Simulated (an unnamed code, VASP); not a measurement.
# Two plane-wave programs on Na2ZrS2

File INCAR:

```
SYSTEM = Na2ZrS2
PREC = Accurate
ENCUT = 600
EDIFF = 1E-6
ISMEAR = 0
SIGMA = 0.1
LREAL = .False.
LASPH = .True.
NELM = 100
ALGO = Normal
ISIF = 3
LWAVE = .False.
LCHARG = .False.
GGA = PE
IBRION = 2
NSW = 90
EDIFFG = -0.04
```

File KPOINTS:

```
Automatic mesh
0
Gamma
  6 6 6
  0 0 0
```

POSCAR

```
Na2ZrS2
1.0
   -2.1473034400      2.1473034400      6.1704122400
    2.1473034400     -2.1473034400      6.1704122400
    2.1473034400      2.1473034400     -6.1704122400
Na Zr S
2 1 2
Direct
    0.3190000100      0.3190000100      0.0000000000
    0.6809999900      0.6809999900      0.0000000000
    0.0000000000      0.0000000000      0.0000000000
    0.7500000000      0.2500000000      0.5000000000
    0.2500000000      0.7500000000      0.5000000000
```

Input for the unnamed code:

```yaml
crystal:
  lattice:
    - [-2.14730344, 2.14730344, 6.17041224]
    - [2.14730344, -2.14730344, 6.17041224]
    - [2.14730344, 2.14730344, -6.17041224]
  atoms:
    - { symbol: Na, position: [0.31900001, 0.31900001, 0.0] }
    - { symbol: Na, position: [0.68099999, 0.68099999, 0.0] }
    - { symbol: Zr, position: [0.0, 0.0, 0.0] }
    - { symbol: S, position: [0.75, 0.25, 0.5] }
    - { symbol: S, position: [0.25, 0.75, 0.5] }
basis:
  ecutwfc: 420
kpoints:
  mp_grid: { grid: [6, 6, 6] }
hamiltonian:
  xc: pbe
scf:
  occupations: { method: gaussian, width: 0.1 }
  lower_state_search: "off"
output:
  forces: true
  stress: true
  eigenvalues: true
relax:
  adjacent_minimum: "off"
  f_tol: 0.04
  max_steps: 70
  cell: { stress_tol: 0.4 }
```

Change from the starting cell: species swapped into the BaB2Rh2 type (I4/mmm, No. 139).

Alike in both runs: task relaxation of cell and atoms; functional PBE; k mesh 6 × 6 × 6; occupations gaussian, width 0.1 eV; no spin polarisation.

```csv
,VASP,unnamed code
version,VASP 6.6.1,unnamed code
potentials or method,"VASP PAW PBE potentials, release 64 (Na_pv, Zr_sv, S)","scalar-relativistic, plane waves, PAW"
plane-wave cutoff (eV),600,420
valence electrons in the cell,38,42
```

```tsv
	VASP	unnamed code	unnamed code less VASP
gap on the k mesh at the Fermi level, each at its own relaxed structure (eV)	none	none	-
relaxed volume (Å³/atom)	19.40	19.32	-0.079
relaxed length of the cell vector where the two differ most in proportion (Å)	5.342	5.336	-0.0055
```

A gap of «none» marks a metal or a gap that the smearing closes. VASP's potentials hold 38 valence electrons a cell and the unnamed code's 42, so a difference there can come from the potentials and not from the codes.

Run times:

|  | unnamed code | VASP |
| --- | --- | --- |
| wall time | 116 s | not given |
| run on | 1 thread | 1 core |
| processor | Arm Neoverse N1 | AMD EPYC 9R45 (Zen 5) |
| launch command | `dft run input.yaml --threads 1 --pin off --max-ram 2560MiB --backend cpu --events-out ev --progress --plain --runs-dir out` | `mpirun -np 1 vasp_std > vasp.out` |

Each run was timed once on a host shared with other jobs, which can slow it. The unnamed code's time covers its whole relaxation, of 11 steps. The unnamed code was a development build. These times show the scale of the cost.
